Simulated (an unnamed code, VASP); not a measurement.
## Two plane-wave programs on Ba

Contents of INCAR:

```
PREC = Accurate ; ENCUT = 600
EDIFF = 1E-6 ; ISMEAR = 0
SIGMA = 0.1 ; LREAL = False
LASPH = True ; NELM = 100
ALGO = Fast ; ISIF = 3
LWAVE = False ; LCHARG = False
GGA = PE ; IBRION = 2
NSW = 100 ; EDIFFG = -0.01
```

File KPOINTS:

```
regular mesh
0
Gamma
  14 14 14
```

POSCAR

```
Ba
1.0
    3.9501049402      0.0000000000      0.0000000000
    0.0000000000      3.9501049402      0.0000000000
    0.0000000000      0.0000000000      3.9446882741
Ba
1
Direct
    0.0000000000      0.0000000000      0.0000000000
```

Input for the unnamed code:

```yaml
crystal:
  lattice:
    - [3.9501049402, 0.0, 0.0]
    - [0.0, 3.9501049402, 0.0]
    - [0.0, 0.0, 3.9446882741]
  atoms:
    - { symbol: Ba, position: [0.0, 0.0, 0.0] }
basis:
  ecutwfc: 420
kpoints:
  mp_grid: { grid: [14, 14, 14] }
hamiltonian:
  xc: pbe
scf:
  occupations: { method: gaussian, width: 0.1 }
output:
  forces: true
  stress: true
  eigenvalues: true
relax:
  adjacent_minimum: "off"
  f_tol: 0.01
  max_steps: 80
  cell: { stress_tol: 0.05 }
```

Alike in both runs: task relaxation of cell and atoms; functional PBE; k mesh 14 × 14 × 14; occupations gaussian, width 0.1 eV; no spin polarisation.

|  | VASP | unnamed code |
| --- | --- | --- |
| version | VASP 6.6.1 | unnamed code |
| potentials or method | VASP PAW PBE potentials, release 64 (Ba_sv) | scalar-relativistic, plane waves, PAW |
| plane-wave cutoff (eV) | 600 | 420 |
| valence electrons in the cell | 10 | 10 |

|  | VASP | unnamed code | unnamed code less VASP |
| --- | --- | --- | --- |
| gap on the k mesh at the Fermi level, each at its own relaxed structure (eV) | none | none | - |
| relaxed volume (Å³/atom) | 61.99 | 61.55 | -0.437 |
| relaxed length of the cell vector where the two differ most in proportion (Å) | 3.956 | 3.945 | -0.0113 |

A gap of «none» marks a metal or a gap that the smearing closes.

Neither program's run includes spin-orbit coupling.
